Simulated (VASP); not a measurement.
# Nb (P6/mmm) in VASP: single point with PBEsol

Aim: the single point of Nb with PBEsol.

Program: VASP 6.6.1. These are calculated values, not measurements. Logs are shortened: lines on timing, memory, paths and dates and some standing lists are left out, and cuts for length are marked.

## (1) The cell of the first run

It takes space group P6/mmm (No. 191, hexagonal). The conventional cell has a = 3.436 Å, b = 3.436 Å, c = 12.949 Å, α = 90.00°, β = 90.00°, γ = 120.00°. Within 4.5 Å of Nb (site symmetry 6mm) lie 6 Nb at 3.44 Å.

This isn't the form of Nb at room conditions, which is bcc.

## (2) Single point, PBEsol

File INCAR:

```
ALGO     = Normal         # electronic algorithm
EDIFF    = 1E-6           # SCF threshold, eV
ENCUT    = 500            # plane-wave cutoff, eV
GGA      = PS             # functional
GGA_COMPAT= False        
ISIF     = 2              # what is computed and relaxed
ISMEAR   = -1             # smearing method
LASPH    = True           # aspherical terms in the spheres
LCHARG   = True           # write CHGCAR
LELF     = True           # ELF
LREAL    = False          # projectors in reciprocal space
LVHAR    = True         
LWAVE    = False          # write WAVECAR
NBANDS   = 20             # bands
NELM     = 120            # most SCF steps
PREC     = Accurate       # precision mode
SIGMA    = 0.1            # smearing width, eV
```

File KPOINTS:

```
k-points
0
Gamma
  8 8 2
```

File POSCAR:

```
Nb
1.0
    3.4361570000      0.0000000000      0.0000000000
   -1.7180790000      2.9757990000      0.0000000000
    0.0000000000      0.0000000000     12.9486220000
Nb
2
Direct
    0.0000000000      0.0000000000      0.2619070000
    0.0000000000      0.0000000000      0.7380930000
```

Potentials or basis: VASP PAW PBE potentials, release 64 (Nb_sv).

Started as:

```bash
> cat potpaw_PBE.64/Nb_sv/POTCAR > POTCAR
> mpirun -np 1 vasp_std > vasp.out
```

OUTCAR:

```text
EDIFF = 1E-6
   ENCUT = 500
   GGA = PS
   ISIF = 2
   ISMEAR = -1
   LASPH = True
   LREAL = False
   NELM = 120
   PREC = Accurate

 ion  position               nearest neighbor table
   1  0.000  0.000  0.262-
   2  0.000  0.000  0.738-

  LATTYP: Found a hexagonal cell.
 ALAT       =     3.4361570000
 C/A-ratio  =     3.7683441123

  Lattice vectors:

 A1 = (   3.4361570000,   0.0000000000,   0.0000000000)
 A2 = (  -1.7180790000,   2.9757990000,   0.0000000000)
 A3 = (   0.0000000000,   0.0000000000,  12.9486220000)

Analysis of symmetry for initial positions (statically):
=====================================================================
 Subroutine PRICEL returns:
 Original cell was already a primitive cell.

 Routine SETGRP: Setting up the symmetry group for a
 hexagonal supercell.

 Subroutine GETGRP returns: Found 24 space group operations
 (whereof 24 operations were pure point group operations)
 out of a pool of 24 trial point group operations.

The static configuration has the point symmetry D_6h.

Analysis of symmetry for dynamics (positions and initial velocities):
=====================================================================
 Subroutine PRICEL returns:
 Original cell was already a primitive cell.

 Routine SETGRP: Setting up the symmetry group for a
 hexagonal supercell.

 Subroutine GETGRP returns: Found 24 space group operations
 (whereof 24 operations were pure point group operations)
 out of a pool of 24 trial point group operations.

The dynamic configuration has the point symmetry D_6h.

 Subroutine INISYM returns: Found 24 space group operations
 (whereof 24 operations are pure point group operations),
 and found     1 'primitive' translations

----------------------------------------------------------------------------------------

                                     Primitive cell

  volume of cell :     132.4037

  direct lattice vectors                    reciprocal lattice vectors
     3.436157000  0.000000000  0.000000000     0.291022791  0.168022150  0.000000000
    -1.718079000  2.975799000  0.000000000     0.000000000  0.336044202  0.000000000
     0.000000000  0.000000000 12.948622000     0.000000000  0.000000000  0.077228295

  length of vectors
     3.436157000  3.436157031 12.948622000     0.336044205  0.336044202  0.077228295

  position of ions in fractional coordinates (direct lattice)
     0.000000000  0.000000000  0.261907000
     0.000000000  0.000000000  0.738093000

  ion indices of the primitive-cell ions
   primitive index   ion index
                 1           1
                 2           2

----------------------------------------------------------------------------------------

 KPOINTS: k-points

Automatic generation of k-mesh.
 Grid dimensions read from file:
 generate k-points for:    8    8    2

 Generating k-lattice:

  Cartesian coordinates                     Fractional coordinates (reciprocal lattice)
     0.036377849  0.021002769  0.000000000     0.125000000  0.000000000  0.000000000
     0.000000000  0.042005525  0.000000000     0.000000000  0.125000000  0.000000000
     0.000000000  0.000000000  0.038614148     0.000000000  0.000000000  0.500000000

  Length of vectors
     0.042005526  0.042005525  0.038614148

  Shift w.r.t. Gamma in fractional coordinates (k-lattice)
     0.000000000  0.000000000  0.000000000

 Subroutine IBZKPT returns following result:
 ===========================================

 Found     20 irreducible k-points:

 Following reciprocal coordinates:
            Coordinates               Weight
  0.000000  0.000000  0.000000      1.000000
  0.125000  0.000000  0.000000      6.000000
  0.250000  0.000000  0.000000      6.000000
  0.375000  0.000000  0.000000      6.000000
  0.500000  0.000000  0.000000      3.000000
  0.125000  0.125000  0.000000      6.000000
[... 12 lines left out ...]
  0.250000  0.250000  0.500000      6.000000
  0.375000  0.250000  0.500000      6.000000
   k-points           NKPTS =     20   k-points in BZ     NKDIM =     20   number of bands    NBANDS=     20
   number of dos      NEDOS =    301   number of ions     NIONS =      2
   total plane-waves  NPLWV =  75264
   dimension x,y,z NGX =    28 NGY =   28 NGZ =   96
   dimension x,y,z NGXF=    56 NGYF=   56 NGZF=  192
   ions per type =               2
   NGX,Y,Z   is equivalent  to a cutoff of  13.55, 13.55, 12.33 a.u.
   NGXF,Y,Z  is equivalent  to a cutoff of  27.09, 27.09, 24.65 a.u.
 SYSTEM =  unknown system
   PREC   = accura    normal or accurate (medium, high low for compatibility)
   ISTART =      0    job   : 0-new  1-cont  2-samecut
   ICHARG =      2    charge: 1-file 2-atom 10-const
   ISPIN  =      1    spin polarized calculation?
   LNONCOLLINEAR =      F non collinear calculations
   LSORBIT =      F    spin-orbit coupling
   LASPH  =      T    aspherical Exc in radial PAW
   ENCUT  =  500.0 eV  36.75 Ry    6.06 a.u.   6.26  6.26 23.61*2*pi/ulx,y,z
   NELM   =    120;   NELMIN=  2; NELMDL= -5     # of ELM steps
   EDIFF  = 0.1E-05   stopping-criterion for ELM
   LREAL  =      F    real-space projection
   EDIFFG = 0.1E-04   stopping-criterion for IOM
   NSW    =      0    number of steps for IOM
   IBRION =     -1    ionic relax: 0-MD 1-quasi-New 2-CG
   NFREE  =      0    steps in history (QN), initial steepest desc. (CG)
   ISIF   =      2    stress and relaxation
   ISYM   =      2    0-nonsym 1-usesym 2-fastsym
   POTIM  = 0.5000    time-step for ionic-motion
   TEBEG  =    0.0;   TEEND  =   0.0 temperature during run
   PSTRESS=    0.0 pullay stress
   NELECT =      26.0000    total number of electrons
   NUPDOWN=      -1.0000    fix difference up-down
   EMIN   =  10.00;   EMAX   =-10.00  energy-range for DOS
   EFERMI =   0.00;   METHOD = LEGACY
   ISMEAR =    -1;   SIGMA  =   0.10  broadening in eV -4-tet -1-fermi 0-gaus
   EFERMI_NEDOS =   21; number of points for ismear=-14 and -15
   IALGO  =     38    algorithm
   IMIX   =      4    mixing-type and parameters
     AMIX     =   0.40;   BMIX     =  1.00
     AMIX_MAG =   1.60;   BMIX_MAG =  1.00
  volume/ion in A,a.u.               =      66.20       446.75
  Fermi-wavevector in a.u.,A,eV,Ry     =   0.951552  1.798173 12.319414  0.905451
  Thomas-Fermi vector in A             =   2.080033
   LORBIT       =      0    0 simple, 1 ext, 2 COOP (PROOUT), +10 PAW based schemes
   GGA     = PS    functional components
   LHFCALC =     F    Hartree Fock is set to
   AEXX    =    0.0000 exact exchange contribution
   IVDW    =     0    specifies the selected vdW correction
   LEPSILON=     F    determine dielectric tensor
   LRPA    =     F    only Hartree local field effects (RPA)
 non-spin polarized calculation
  energy-cutoff  :      500.00
  volume of cell :      132.40
 maximum number of plane-waves:      3396
 NGX is ok and might be reduce to    28
   NGX = 13   NGY = 13   NGZ = 47

 number of electron      26.0000002 magnetization

 Free energy of the ion-electron system (eV)
  ---------------------------------------------------
  ext. energy  EPLUGINS =         0.00000000
  ---------------------------------------------------
  free energy    TOTEN  =       -12.58389057 eV

  energy without entropy =      -12.35584578  energy(sigma->0) =      -12.46986817

 E-fermi :   0.3624     XC(G=0):  -6.3932

 val. band max:        0.2564953208   @ k =   0.1250   0.0000   0.0000
 cond. band min:       0.3957829137   @ k =   0.1250   0.1250   0.5000
 fundamental gap:      0.1392875929
 Fermi energy:         0.3623694224

 k-point     1 :       0.0000    0.0000    0.0000
  band No.  band energies     occupation
      1     -55.1788      2.00000
      2     -55.1788      2.00000
      3     -31.4390      2.00000
      4     -31.4389      2.00000
      5     -30.9282      2.00000
      6     -30.9282      2.00000
[... 12 lines left out ...]
     19       1.8041      0.00000
     20       1.8046      0.00000

 k-point     2 :       0.1250    0.0000    0.0000
  band No.  band energies     occupation
      1     -55.1759      2.00000
      2     -55.1759      2.00000
      3     -31.4352      2.00000
      4     -31.4352      2.00000
      5     -30.9590      2.00000
      6     -30.9590      2.00000
[... 12 lines left out ...]
     19       1.7397      0.00000
     20       1.7410      0.00000

 k-point     3 :       0.2500    0.0000    0.0000
  band No.  band energies     occupation
      1     -55.1691      2.00000
      2     -55.1691      2.00000
      3     -31.4260      2.00000
      4     -31.4260      2.00000
      5     -31.0329      2.00000
      6     -31.0329      2.00000
[... 12 lines left out ...]
     19       1.6660      0.00000
     20       1.6664      0.00000

 k-point     4 :       0.3750    0.0000    0.0000
  band No.  band energies     occupation
      1     -55.1622      2.00000
      2     -55.1622      2.00000
      3     -31.4169      2.00000
      4     -31.4169      2.00000
      5     -31.1059      2.00000
      6     -31.1059      2.00000
[... 12 lines left out ...]
     19       2.5264      0.00000
     20       2.5267      0.00000

 k-point     5 :       0.5000    0.0000    0.0000
  band No.  band energies     occupation
      1     -55.1594      2.00000
      2     -55.1594      2.00000
      3     -31.4131      2.00000
      4     -31.4131      2.00000
      5     -31.1359      2.00000
      6     -31.1359      2.00000
[... 12 lines left out ...]
     19       2.9670      0.00000
     20       2.9670      0.00000

 k-point     6 :       0.1250    0.1250    0.0000
  band No.  band energies     occupation
      1     -55.1711      2.00000
      2     -55.1711      2.00000
      3     -31.4287      2.00000
      4     -31.4287      2.00000
      5     -31.0080      2.00000
      6     -31.0080      2.00000
[... 12 lines left out ...]
     19       1.5810      0.00001
     20       1.5850      0.00001

 k-point     7 :       0.2500    0.1250    0.0000
  band No.  band energies     occupation
      1     -55.1642      2.00000
      2     -55.1642      2.00000
      3     -31.4196      2.00000
      4     -31.4195      2.00000
      5     -31.0739      2.00000
      6     -31.0739      2.00000
[... 12 lines left out ...]
     19       2.4512      0.00000
     20       2.4733      0.00000
[... 185 lines left out ...]
 k-point    16 :       0.1250    0.1250    0.5000
  band No.  band energies     occupation
      1     -55.1711      2.00000
      2     -55.1711      2.00000
      3     -31.4287      2.00000
      4     -31.4287      2.00000
      5     -31.0080      2.00000
      6     -31.0080      2.00000
[... 12 lines left out ...]
     19       1.5819      0.00001
     20       1.5840      0.00001

 k-point    17 :       0.2500    0.1250    0.5000
  band No.  band energies     occupation
      1     -55.1642      2.00000
      2     -55.1642      2.00000
      3     -31.4195      2.00000
      4     -31.4195      2.00000
      5     -31.0739      2.00000
      6     -31.0739      2.00000
[... 12 lines left out ...]
     19       2.4573      0.00000
     20       2.4635      0.00000

 k-point    18 :       0.3750    0.1250    0.5000
  band No.  band energies     occupation
      1     -55.1594      2.00000
      2     -55.1594      2.00000
      3     -31.4131      2.00000
      4     -31.4131      2.00000
      5     -31.1197      2.00000
      6     -31.1197      2.00000
[... 12 lines left out ...]
     19       3.4966      0.00000
     20       3.5233      0.00000

 k-point    19 :       0.2500    0.2500    0.5000
  band No.  band energies     occupation
      1     -55.1594      2.00000
      2     -55.1594      2.00000
      3     -31.4131      2.00000
      4     -31.4131      2.00000
      5     -31.0971      2.00000
      6     -31.0971      2.00000
[... 12 lines left out ...]
     19       3.7136      0.00000
     20       3.7477      0.00000

 k-point    20 :       0.3750    0.2500    0.5000
  band No.  band energies     occupation
      1     -55.1574      2.00000
      2     -55.1574      2.00000
      3     -31.4104      2.00000
      4     -31.4104      2.00000
      5     -31.0990      2.00000
      6     -31.0990      2.00000
[... 12 lines left out ...]
     19       5.0487      0.00000
     20       5.1240      0.00000

------------------------ aborting loop because EDIFF is reached ----------------------------------------

  FORCE on cell =-STRESS in cart. coord.  units (eV):
  Direction    XX          YY          ZZ          XY          YZ          ZX
  --------------------------------------------------------------------------------------
  -------------------------------------------------------------------------------------
  Total      -14.7124231    -14.7124206     -0.5381180      0.0000025      0.0000000      0.0000000
  in kB     -178.0305948   -178.0305645     -6.5116040      0.0000299      0.0000000      0.0000000
  external PRESSURE =    -120.8575878 kB  Pullay stress =       0.0000000 kB

 VOLUME and BASIS-vectors are now :
 -----------------------------------------------------------------------------
  energy-cutoff  :      500.00
  volume of cell :      132.40
      direct lattice vectors                 reciprocal lattice vectors
     3.436157000  0.000000000  0.000000000     0.291022791  0.168022150  0.000000000
    -1.718079000  2.975799000  0.000000000     0.000000000  0.336044202  0.000000000
     0.000000000  0.000000000 12.948622000     0.000000000  0.000000000  0.077228295

 POSITION                                       TOTAL-FORCE (eV/Angst)
 -----------------------------------------------------------------------------------
      0.00000      0.00000      3.39133        -0.000000      0.000000      0.040707
      0.00000      0.00000      9.55729         0.000000     -0.000000     -0.040707
 -----------------------------------------------------------------------------------
    total drift:                               -0.000000      0.000000      0.000000

  FREE ENERGIE OF THE ION-ELECTRON SYSTEM (eV)
  ---------------------------------------------------
  free  energy   TOTEN  =       -12.5838905697 eV

  energy  without entropy=      -12.3558457755  energy(sigma->0) =      -12.46986817
```

Run time: 74 s. Hardware: 1 thread of AMD EPYC 7R13 (Zen 3), shared host; peak memory 0.21 GiB.

Results:

```yaml
Free_energy: -12.5839 eV
Pressure: -12.1 GPa
Largest_force: 0.041 eV/Å
Band_gap_on_the_k_mesh: zero (bands 13 and 14 overlap by 0.94 eV)
```

Forces in eV/Å, atoms in the order of the input:
```
Nb   0.000  0.000  0.041
Nb   0.000  0.000 -0.041
```

Stress tensor (GPa, compression positive):
```
-17.80   0.00   0.00
  0.00 -17.80   0.00
  0.00   0.00  -0.65
```

Levels at points of the mesh, in eV from the Fermi level:
| k point | band 10 | band 11 | band 12 | band 13 | band 14 | band 15 |
| --- | --- | --- | --- | --- | --- | --- |
| (0.00, 0.00, 0.00) | -3.35 | -0.54 | -0.21 | 0.36 | 0.36 | 0.36 |
| (0.50, 0.00, 0.00) | -1.62 | -0.79 | -0.74 | 0.52 | 0.63 | 1.03 |
| (0.00, 0.00, 0.50) | -3.37 | -0.47 | -0.38 | 0.36 | 0.36 | 0.36 |
| (0.50, 0.00, 0.50) | -1.63 | -0.78 | -0.76 | 0.55 | 0.60 | 1.03 |

Caveat: the stress differs along the axes, from -18 to -1 GPa; the PAW data sets were made with another functional, which shifts forces and pressure a little.

The gap in the log of VASP goes by the Fermi energy; the results here count the filled bands.